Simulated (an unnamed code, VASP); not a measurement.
# Two plane-wave programs on CdF2

Contents of POSCAR:

```
CdF2
1.0
    0.0000000000      2.6940000000      2.6940000000
    2.6940000000      0.0000000000      2.6940000000
    2.6940000000      2.6940000000      0.0000000000
Cd F
1 2
Direct
    0.0000000000      0.0000000000      0.0000000000
    0.7500000000      0.7500000000      0.7500000000
    0.2500000000      0.2500000000      0.2500000000
```

INCAR.step1

```
SYSTEM = CdF2
ALGO = Normal ; EDIFF = 1E-5
ENCUT = 520 ; GGA = PE
ISIF = 2 ; ISMEAR = -1
LASPH = .True. ; LREAL = .False.
LWAVE = .True. ; NBANDS = 20
NELM = 100 ; PREC = Accurate
SIGMA = 0.05
```

Contents of INCAR.step2:

```
SYSTEM = CdF2
AEXX = 0.5 ; ALGO = Normal
EDIFF = 1E-6 ; ENCUT = 520
ISIF = 2 ; ISMEAR = -1
ISTART = 1 ; LASPH = .True.
LCHARG = .True. ; LELF = .True.
LHFCALC = .True. ; LMIXTAU = .True.
LREAL = .False. ; LVHAR = .True.
LWAVE = .False. ; METAGGA = R2SCAN
NBANDS = 20 ; NELM = 100
PREC = Accurate ; PRECFOCK = Normal
SIGMA = 0.05
```

Contents of KPOINTS:

```
k-points
0
Gamma
  5 5 5
  0 0 0
```

input.yaml

```yaml
crystal:
  lattice:
    - [0.0, 2.694, 2.694]
    - [2.694, 0.0, 2.694]
    - [2.694, 2.694, 0.0]
  atoms:
    - { symbol: Cd, position: [0.0, 0.0, 0.0] }
    - { symbol: F, position: [0.75, 0.75, 0.75] }
    - { symbol: F, position: [0.25, 0.25, 0.25] }
hamiltonian:
  xc: { exchange: r2scan, correlation: r2scan, exx: { coeff: 0.5 } }
  pseudopotentials: { kind: paw }
kpoints:
  mp_grid: { grid: [5, 5, 5] }
scf:
  occupations: { method: fermi_dirac, width: 0.05 }
output:
  forces: true
  stress: true
  eigenvalues: true
```

Alike in both runs: task single point; functional r2SCAN-based global hybrid with a share of 0.5 of exact exchange; k mesh 5 × 5 × 5; occupations fermi-dirac, width 0.05 eV; no spin polarisation.

|  | VASP | unnamed code |
| --- | --- | --- |
| version | VASP 6.6.1 | unnamed code |
| potentials or method | VASP PAW PBE potentials, release 64 (Cd, F) | unnamed-code PAW |
| plane-wave cutoff (eV) | 520 | 500 |
| valence electrons in the cell | 26 | 34 |

The unnamed code gave:

| Property | Result |
| --- | --- |
| gap on the k mesh at the Fermi level (eV) | 9.26 |
| least direct gap on the mesh (eV) | 9.83 |
| pressure (GPa) | -3.4 |

**Question.** What did VASP give for the same quantities?

**Answer.** gap on the k mesh at the Fermi level (eV): 9.20; least direct gap on the mesh (eV): 9.76; pressure (GPa): -2.3.

VASP's potentials were made for PBE, not for r2SCAN-based global hybrid. VASP's potentials hold 26 valence electrons a cell and the unnamed code's 34, so a difference there can come from the potentials and not from the codes.

Noted on the unnamed code's run: odd divisions of the mesh miss points on the zone boundary, where band edges often lie, so the gap on the mesh can be too wide.

Run times:

- unnamed code: 11 s of wall time on 2 threads of an Intel Xeon 6975P-C (Granite Rapids), started by `dft run input.yaml --threads 2 --pin off --max-ram 5632MiB --backend cpu --events-out ev --progress --plain --runs-dir out`.

Each run was timed once on a shared host, so it is rough. A time includes anything else that the run computed. The unnamed code was a development build. These times show the scale of the cost.
